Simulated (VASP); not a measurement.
A run of VASP 6.6.1:

Contents of INCAR:

```
SYSTEM = AlN
PREC     = Accurate       ! precision mode
ENCUT    = 600            ! plane-wave cutoff, eV
EDIFF    = 1E-6           ! SCF threshold, eV
ISMEAR   = 0              ! smearing method
SIGMA    = 0.01           ! smearing width, eV
LREAL    = .False.        ! projectors in reciprocal space
LASPH    = .True.         ! aspherical terms in the spheres
NELM     = 120            ! most SCF steps
ALGO     = Normal         ! electronic algorithm
ISIF     = 2              ! what is computed and relaxed
LWAVE    = .False.        ! write WAVECAR
LCHARG   = .False.        ! write CHGCAR
GGA      = PE             ! functional
NBANDS   = 16             ! bands
GGA_COMPAT= .False.
```

Contents of KPOINTS:

```
regular mesh
0
Gamma
  12 12 4
  0 0 0
```

File POSCAR:

```
AlN
1.0
    3.1673865144      0.0000000000      0.0000000000
   -1.5836932572      2.7430371016      0.0000000000
    0.0000000000      0.0000000000      5.0680219172
Al N
2 2
Direct
    0.3333333333      0.6666666667      0.0000000000
    0.6666666667      0.3333333333      0.5000000000
    0.3333333333      0.6666666667      0.3800000000
    0.6666666667      0.3333333333      0.8800000000
```

Potentials or basis: VASP PAW PBE potentials, release 64 (Al, N).

The run is started by

```bash
$ cat potpaw_PBE.64/Al/POTCAR potpaw_PBE.64/N/POTCAR > POTCAR
$ mpirun -np 1 vasp_std > vasp.out
```

Hardware: 1 thread of Intel(R) Xeon(R) Processor (Emerald Rapids), with other jobs on the host.

Q: How long does it take, and how much memory?

A: Run time: 36 s on 1 thread of Intel(R) Xeon(R) Processor (Emerald Rapids) (shared host), peak memory 0.19 GiB. Counts: scf iterations 13, k points 57.
